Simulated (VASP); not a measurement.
# MgPb2Se3 (Cmmm) in VASP: single point with r2SCAN+rVV10

Aim: the single point of MgPb2Se3 with r2SCAN+rVV10.

Everything below comes from runs of VASP 6.6.1. Logs are shortened: lines on timing, memory, paths and dates and some standing lists are left out, and cuts for length are marked.

**1. The cell of the first run**

Symmetry: Cmmm, No. 65, orthorhombic system. Conventional cell: a = 7.383 Å, b = 10.732 Å, c = 4.810 Å, α = 90.00°, β = 90.00°, γ = 90.00°. Within 3.1 Å of Mg (site symmetry mmm) lie 2 Se at 2.37 Å. Pb (site symmetry 2/m) has 6 Se at 3.05 to 3.26 Å and 2 Pb at 3.69 Å and 4 Mg at 4.05 Å within 4.1 Å. Within 3.1 Å of Se (site symmetry m2m) lie 1 Mg at 2.37 Å and 4 Pb at 3.05 Å. Se (site symmetry mmm) has 4 Pb at 3.26 Å and 4 Se at 3.84 Å and 4 Mg at 4.41 Å within 4.5 Å.

**2. Single point, r2SCAN+rVV10**

The input, POSCAR:

```
MgPb2Se3
1.0
    3.6915975641     -5.3661714148      0.0000000000
    3.6915975641      5.3661714148      0.0000000000
    0.0000000000      0.0000000000      4.8096420334
Mg Pb Se
1 2 3
Direct
    0.5000000000      0.5000000000      0.0000000000
    0.0000000000      0.5000000000      0.5000000000
    0.5000000000      0.0000000000      0.5000000000
    0.2794178085      0.7205821915      0.0000000000
    0.7205821915      0.2794178085      0.0000000000
    0.0000000000      0.0000000000      0.5000000000
```

The input, INCAR.step1:

```
SYSTEM = MgPb2Se3
PREC = Accurate
ENCUT = 660
ISMEAR = -1
SIGMA = 0.03
LREAL = .False.
LASPH = .True.
NELM = 120
NBANDS = 33
GGA = PE
ALGO = Normal
EDIFF = 1E-5
LWAVE = .True.
LCHARG = .False.
GGA_COMPAT = .False.
```

The input, INCAR.step2:

```
SYSTEM = MgPb2Se3
PREC = Accurate
ENCUT = 660
EDIFF = 1E-6
ISMEAR = -1
SIGMA = 0.03
LREAL = .False.
LASPH = .True.
NELM = 120
ALGO = Normal
ISIF = 2
LWAVE = .False.
LCHARG = .False.
METAGGA = R2SCAN
LMIXTAU = .True.
LUSE_VDW = .True.
IVDW_NL = 2
BPARAM = 11.95
CPARAM = 0.0093
NBANDS = 33
ISTART = 1
GGA_COMPAT = .False.
```

The input, KPOINTS:

```
regular mesh
0
Gamma
  4 4 6
  0 0 0
```

Potentials or basis: VASP PAW PBE potentials, release 64 (Mg, Pb_d, Se).

Command:

```sh
$ cat potpaw_PBE.64/Mg/POTCAR potpaw_PBE.64/Pb_d/POTCAR potpaw_PBE.64/Se/POTCAR > POTCAR
$ cp INCAR.step1 INCAR
$ mpirun -np 1 vasp_std > vasp.out
$ cp INCAR.step2 INCAR
$ mpirun -np 1 vasp_std > vasp.out
```

OUTCAR:

```text
SYSTEM = MgPb2Se3
   PREC = Accurate
   ENCUT = 660
   EDIFF = 1E-6
   ISMEAR = -1
   LREAL = .False.
   LASPH = .True.
   NELM = 120
   ISIF = 2
   METAGGA = R2SCAN
   IVDW_NL = 2
   BPARAM = 11.95
   ISTART = 1

 ion  position               nearest neighbor table
   1  0.500  0.500  0.000-   4 2.37   5 2.37
   2  0.000  0.500  0.500-   4 3.05   5 3.05   4 3.05   5 3.05   6 3.26   6 3.26   3 3.69   3 3.69

   3  0.500  0.000  0.500-   4 3.05   5 3.05   4 3.05   5 3.05   6 3.26   6 3.26   2 3.69   2 3.69

   4  0.279  0.721  0.000-   1 2.37   2 3.05   3 3.05   2 3.05   3 3.05
   5  0.721  0.279  0.000-   1 2.37   2 3.05   3 3.05   2 3.05   3 3.05
   6  0.000  0.000  0.500-   2 3.26   3 3.26   2 3.26   3 3.26

  LATTYP: Found a base centered orthorhombic cell.
 ALAT       =     7.3831951282
 B/A-ratio  =     1.4536176605
 C/A-ratio  =     0.6514309794

  Lattice vectors:

 A1 = (   3.6915975641,  -5.3661714148,   0.0000000000)
 A2 = (   3.6915975641,   5.3661714148,   0.0000000000)
 A3 = (   0.0000000000,   0.0000000000,   4.8096420334)

Analysis of symmetry for initial positions (statically):
=====================================================================
 Subroutine PRICEL returns:
 Original cell was already a primitive cell.

 Routine SETGRP: Setting up the symmetry group for a
 base centered orthorhombic supercell.

 Subroutine GETGRP returns: Found  8 space group operations
 (whereof  8 operations were pure point group operations)
 out of a pool of  8 trial point group operations.

The static configuration has the point symmetry D_2h.

Analysis of symmetry for dynamics (positions and initial velocities):
=====================================================================
 Subroutine PRICEL returns:
 Original cell was already a primitive cell.

 Routine SETGRP: Setting up the symmetry group for a
 base centered orthorhombic supercell.

 Subroutine GETGRP returns: Found  8 space group operations
 (whereof  8 operations were pure point group operations)
 out of a pool of  8 trial point group operations.

The dynamic configuration has the point symmetry D_2h.

 Subroutine INISYM returns: Found  8 space group operations
 (whereof  8 operations are pure point group operations),
 and found     1 'primitive' translations

----------------------------------------------------------------------------------------

                                     Primitive cell

  volume of cell :     190.5556

  direct lattice vectors                    reciprocal lattice vectors
     3.691597564 -5.366171415  0.000000000     0.135442716 -0.093176300  0.000000000
     3.691597564  5.366171415  0.000000000     0.135442716  0.093176300  0.000000000
     0.000000000  0.000000000  4.809642033     0.000000000  0.000000000  0.207915681

  length of vectors
     6.513346930  6.513346930  4.809642033     0.164397543  0.164397543  0.207915681

  position of ions in fractional coordinates (direct lattice)
     0.500000000  0.500000000  0.000000000
     0.000000000  0.500000000  0.500000000
     0.500000000  0.000000000  0.500000000
     0.279417808  0.720582192  0.000000000
     0.720582192  0.279417808  0.000000000
     0.000000000  0.000000000  0.500000000

  ion indices of the primitive-cell ions
   primitive index   ion index
                 1           1
                 2           2
                 3           3
                 4           4
                 5           5
                 6           6

----------------------------------------------------------------------------------------

 KPOINTS: regular mesh

Automatic generation of k-mesh.
 Grid dimensions read from file:
 generate k-points for:    4    4    6

 Generating k-lattice:

  Cartesian coordinates                     Fractional coordinates (reciprocal lattice)
     0.033860679 -0.023294075  0.000000000     0.250000000  0.000000000  0.000000000
     0.033860679  0.023294075  0.000000000     0.000000000  0.250000000  0.000000000
     0.000000000  0.000000000  0.034652614     0.000000000  0.000000000  0.166666667

  Length of vectors
     0.041099386  0.041099386  0.034652614

  Shift w.r.t. Gamma in fractional coordinates (k-lattice)
     0.000000000  0.000000000  0.000000000

 Subroutine IBZKPT returns following result:
 ===========================================

 Found     28 irreducible k-points:

 Following reciprocal coordinates:
            Coordinates               Weight
  0.000000  0.000000  0.000000      1.000000
  0.250000 -0.000000  0.000000      4.000000
  0.500000 -0.000000  0.000000      2.000000
  0.250000  0.250000  0.000000      2.000000
  0.500000  0.250000  0.000000      4.000000
 -0.250000  0.250000  0.000000      2.000000
[... 16 lines left out ...]
  0.250000 -0.000000  0.500000      4.000000
  0.500000 -0.000000  0.500000      2.000000
 [... further k-points ...]
   k-points           NKPTS =     28   k-points in BZ     NKDIM =     28   number of bands    NBANDS=     33
   number of dos      NEDOS =    301   number of ions     NIONS =      6
   total plane-waves  NPLWV = 125440
   dimension x,y,z NGX =    56 NGY =   56 NGZ =   40
   dimension x,y,z NGXF=   112 NGYF=  112 NGZF=   80
   ions per type =               1   2   3
   NGX,Y,Z   is equivalent  to a cutoff of  14.29, 14.29, 13.83 a.u.
   NGXF,Y,Z  is equivalent  to a cutoff of  28.59, 28.59, 27.65 a.u.
 SYSTEM =  MgPb2Se3
   PREC   = accura    normal or accurate (medium, high low for compatibility)
   ISTART =      1    job   : 0-new  1-cont  2-samecut
   ICHARG =      0    charge: 1-file 2-atom 10-const
   ISPIN  =      1    spin polarized calculation?
   LNONCOLLINEAR =      F non collinear calculations
   LSORBIT =      F    spin-orbit coupling
   LASPH  =      T    aspherical Exc in radial PAW
   ENCUT  =  660.0 eV  48.51 Ry    6.96 a.u.  13.64 13.64 10.07*2*pi/ulx,y,z
   NELM   =    120;   NELMIN=  2; NELMDL=  0     # of ELM steps
   EDIFF  = 0.1E-05   stopping-criterion for ELM
   LREAL  =      F    real-space projection
   EDIFFG = 0.1E-04   stopping-criterion for IOM
   NSW    =      0    number of steps for IOM
   IBRION =     -1    ionic relax: 0-MD 1-quasi-New 2-CG
   NFREE  =      0    steps in history (QN), initial steepest desc. (CG)
   ISIF   =      2    stress and relaxation
   ISYM   =      2    0-nonsym 1-usesym 2-fastsym
   POTIM  = 0.5000    time-step for ionic-motion
   TEBEG  =    0.0;   TEEND  =   0.0 temperature during run
   PSTRESS=    0.0 pullay stress
   NELECT =      48.0000    total number of electrons
   NUPDOWN=      -1.0000    fix difference up-down
   EMIN   =  10.00;   EMAX   =-10.00  energy-range for DOS
   EFERMI =   0.00;   METHOD = LEGACY
   ISMEAR =    -1;   SIGMA  =   0.03  broadening in eV -4-tet -1-fermi 0-gaus
   EFERMI_NEDOS =   21; number of points for ismear=-14 and -15
   IALGO  =     38    algorithm
   IMIX   =      4    mixing-type and parameters
     AMIX     =   0.40;   BMIX     =  1.00
     AMIX_MAG =   1.60;   BMIX_MAG =  1.00
  volume/ion in A,a.u.               =      31.76       214.32
  Fermi-wavevector in a.u.,A,eV,Ry     =   1.033907  1.953800 14.544126  1.068963
  Thomas-Fermi vector in A             =   2.168176
   LORBIT       =      0    0 simple, 1 ext, 2 COOP (PROOUT), +10 PAW based schemes
   METAGGA = R2SCAN    functional components
   LHFCALC =     F    Hartree Fock is set to
   AEXX    =    0.0000 exact exchange contribution
   IVDW_NL    =     2    kernel type
   BPARAM     =11.9500
   IVDW    =     0    specifies the selected vdW correction
   LEPSILON=     F    determine dielectric tensor
   LRPA    =     F    only Hartree local field effects (RPA)
 non-spin polarized calculation
  energy-cutoff  :      660.00
  volume of cell :      190.56
 maximum number of plane-waves:      7370
 NGX is ok and might be reduce to    56

 number of electron      48.0000007 magnetization

 Free energy of the ion-electron system (eV)
  ---------------------------------------------------
  ext. energy  EPLUGINS =         0.00000000
  ---------------------------------------------------
  free energy    TOTEN  =      -160.64266186 eV

  energy without entropy =     -160.63880243  energy(sigma->0) =     -160.64073215

 E-fermi :   2.8183     XC(G=0):  -8.9888

 val. band max:        2.8099676467   @ k =   0.0000   0.0000   0.0000
 cond. band min:       2.8776219674   @ k =   0.5000   0.5000   0.5000
 fundamental gap:      0.0676543207
 Fermi energy:         2.8182741648

 k-point     1 :       0.0000    0.0000    0.0000
  band No.  band energies     occupation
      1     -14.8120      2.00000
      2     -14.7798      2.00000
      3     -14.7587      2.00000
      4     -14.7207      2.00000
      5     -14.7136      2.00000
      6     -14.7134      2.00000
[... 25 lines left out ...]
     32       8.2006      0.00000
     33       9.1579      0.00000

 k-point     2 :       0.2500   -0.0000    0.0000
  band No.  band energies     occupation
      1     -14.7883      2.00000
      2     -14.7692      2.00000
      3     -14.7518      2.00000
      4     -14.7264      2.00000
      5     -14.7218      2.00000
      6     -14.7023      2.00000
[... 25 lines left out ...]
     32       8.1112      0.00000
     33       8.2525      0.00000

 k-point     3 :       0.5000   -0.0000    0.0000
  band No.  band energies     occupation
      1     -14.7445      2.00000
      2     -14.7444      2.00000
      3     -14.7430      2.00000
      4     -14.7427      2.00000
      5     -14.7252      2.00000
      6     -14.7250      2.00000
[... 25 lines left out ...]
     32       7.4052      0.00000
     33       7.5315      0.00000

 k-point     4 :       0.2500    0.2500    0.0000
  band No.  band energies     occupation
      1     -14.7446      2.00000
      2     -14.7443      2.00000
      3     -14.7434      2.00000
      4     -14.7423      2.00000
      5     -14.7268      2.00000
      6     -14.7235      2.00000
[... 673 lines left out ...]
     32       8.1284      0.00000
     33       9.3491      0.00000

 k-point    23 :       0.2500   -0.0000    0.5000
  band No.  band energies     occupation
      1     -14.8277      2.00000
      2     -14.7854      2.00000
      3     -14.7435      2.00000
      4     -14.7396      2.00000
      5     -14.7178      2.00000
      6     -14.6721      2.00000
[... 25 lines left out ...]
     32       8.0035      0.00000
     33       8.7040      0.00000

 k-point    24 :       0.5000   -0.0000    0.5000
  band No.  band energies     occupation
      1     -14.7836      2.00000
      2     -14.7829      2.00000
      3     -14.7371      2.00000
      4     -14.7364      2.00000
      5     -14.7191      2.00000
      6     -14.7189      2.00000
[... 25 lines left out ...]
     32       8.0029      0.00000
     33       8.2948      0.00000

 [... further k-points ...]
[... 5 lines left out ...]
  --------------------------------------------------------------------------------------
  -------------------------------------------------------------------------------------
  Total        0.1969633      0.0229285      0.1811338      0.0000000      0.0000000      0.0000000
  in kB        1.6560533      0.1927811      1.5229602      0.0000000      0.0000000      0.0000000
  external PRESSURE =       1.1239315 kB  Pullay stress =       0.0000000 kB

 VOLUME and BASIS-vectors are now :
 -----------------------------------------------------------------------------
  energy-cutoff  :      660.00
  volume of cell :      190.56
      direct lattice vectors                 reciprocal lattice vectors
     3.691597564 -5.366171415  0.000000000     0.135442716 -0.093176300  0.000000000
     3.691597564  5.366171415  0.000000000     0.135442716  0.093176300  0.000000000
     0.000000000  0.000000000  4.809642033     0.000000000  0.000000000  0.207915681

 POSITION                                       TOTAL-FORCE (eV/Angst)
 -----------------------------------------------------------------------------------
      3.69160      0.00000      0.00000         0.000000      0.000000      0.000000
      1.84580      2.68309      2.40482         0.000000      0.000000      0.000000
      1.84580     -2.68309      2.40482        -0.000000      0.000000      0.000000
      3.69160      2.36736      0.00000         0.000000     -0.021928      0.000000
      3.69160     -2.36736      0.00000         0.000000      0.021928      0.000000
      0.00000      0.00000      2.40482         0.000000      0.000000      0.000000
 -----------------------------------------------------------------------------------
    total drift:                                0.000000      0.000000     -0.000000

  FREE ENERGIE OF THE ION-ELECTRON SYSTEM (eV)
  ---------------------------------------------------
  free  energy   TOTEN  =      -160.6426618625 eV

  energy  without entropy=     -160.6388024322  energy(sigma->0) =     -160.64073215
```

It took 31 min on 1 thread of Oxide Virtual Turin-like, shared host; peak memory 0.96 GiB.

What came out:

| Quantity | Value |
| --- | --- |
| Free energy | -160.6427 eV |
| Pressure | 0.1 GPa |
| Largest force | 0.022 eV/Å |
| Band gap on the k mesh | zero (bands 24 and 25 overlap by 0.24 eV) |

Forces on the atoms (eV/Å):
```
Mg   0.000  0.000  0.000
Pb   0.000  0.000  0.000
Pb   0.000  0.000  0.000
Se   0.000 -0.022  0.000
Se   0.000  0.022  0.000
Se   0.000  0.000  0.000
```

Stress tensor (GPa, compression positive):
```
0.17 0.00 0.00
0.00 0.02 0.00
0.00 0.00 0.15
```

Levels at points of the mesh, in eV from the Fermi level:
| k point | band 22 | band 23 | band 24 | band 25 | band 26 | band 27 |
| --- | --- | --- | --- | --- | --- | --- |
| (0.00, 0.00, 0.00) | -1.51 | -1.38 | -0.01 | 0.20 | 1.58 | 2.01 |
| (0.50, 0.00, 0.00) | -1.52 | -0.39 | -0.08 | 1.47 | 1.76 | 2.39 |
| (0.50, 0.50, 0.00) | -0.69 | -0.56 | -0.21 | -0.18 | 1.41 | 1.50 |
| (0.00, 0.00, 0.50) | -1.08 | -1.02 | -0.25 | 1.93 | 2.44 | 2.79 |
| (0.50, 0.00, 0.50) | -2.40 | -0.50 | -0.45 | 1.28 | 2.46 | 2.99 |
| (0.50, 0.50, 0.50) | -0.53 | -0.37 | 0.06 | 0.38 | 1.74 | 2.54 |

Caveat: semilocal functionals underestimate gaps, and a narrow one can read as zero; the PAW data sets were made with another functional, which shifts forces and pressure a little; spin-orbit coupling is left out, which moves the levels of the heavy elements.

The gap in the log of VASP goes by the Fermi energy; the results here count the filled bands.